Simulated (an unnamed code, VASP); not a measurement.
One calculation of Na, two programs

```
Na
1.0
     3.76700   -0.05651   -0.05651
    -1.93244    3.29057   -0.02068
    -0.09231   -0.09231    6.15400
Na
2
Cartesian
  -0.0557 2.1518 1.5059
  1.7980 0.9900 4.5709
```

Change from the starting cell: equal xy, yz and zx shear strains of -3 %, crystal datasets.

Alike in both runs: task electric field gradients; functional PBE; k mesh 13 × 13 × 7; occupations fermi-dirac, width 0.05 eV; no spin polarisation.

```csv
,VASP,unnamed code
version,VASP 6.6.1,unnamed code
potentials or method,"VASP PAW PBE potentials, release 64 (Na_pv), cutoff 520 eV","all-electron PAW with datasets made for the crystal, scalar-relativistic"
```

```tsv
	VASP	unnamed code	unnamed code less VASP
pressure (GPa)	-0.1	-0.1	+0.01
traceless stress, the component that is largest in VASP (GPa)	0.10	0.10	0.000
rms of the force components (eV/Å)	0.007	0.007	-0.0004
size of Vzz on the site where it differs most (V/Å²)	0.3	0.3	0.00
```

Atom by atom the forces differ by 0.000 eV/Å (rms over components). The unnamed code ran all-electron here, and VASP with PAW potentials.

Run times:

|  | VASP | unnamed code |
| --- | --- | --- |
| wall time | not given | 36 s |
| run on | 1 core | 1 thread |
| processor | Intel Xeon 8259CL | Intel Xeon Platinum 8488C (Sapphire Rapids) |
| launch command | `mpirun -np 1 vasp_std > vasp.out` | `dft run input.yaml --threads 1 --pin off --max-ram 3072MiB --backend cpu --events-out ev --progress --plain --runs-dir out` |

Each time is that of a single run on a host shared with other jobs, which can slow it. A time includes anything else that the run computed. The unnamed code was a development build.
